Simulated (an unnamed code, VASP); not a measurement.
# MoS4: VASP beside the unnamed code

```
S Mo
1.0
     3.14313    0.00000    0.00000
    -1.57156    2.72203    0.00000
     0.00000    0.00000   24.45180
S Mo
4 1
Direct
  0.66667 0.33333 0.32327
  0.33333 0.66667 0.44071
  0.33333 0.66667 0.56808
  0.00000 0.00000 0.66275
  0.66667 0.33333 0.50521
```

Alike in both runs: functional PBEsol; k mesh 9 × 9 × 1; occupations gaussian, width 0.05 eV; no spin polarisation.

The unnamed code relaxed the structure, and its values are those at the end. VASP's run is a single point on that final structure, the one shown.

|  | VASP | unnamed code |
| --- | --- | --- |
| version | VASP 6.6.1 | unnamed code |
| potentials or method | VASP PAW PBE potentials, release 64 (S, Mo_sv) | scalar-relativistic, plane waves, PAW |
| plane-wave cutoff (eV) | 520 | 420 |
| valence electrons in the cell | 38 | 38 |

```csv
,VASP,unnamed code,unnamed code less VASP
gap on the k mesh at the Fermi level (eV),none,none,-
rms of the force components (eV/Å),0.007,0.002,-0.0055
```

VASP's potentials were made for PBE, not for PBEsol. A gap of «none» marks a metal or a gap that the smearing closes.
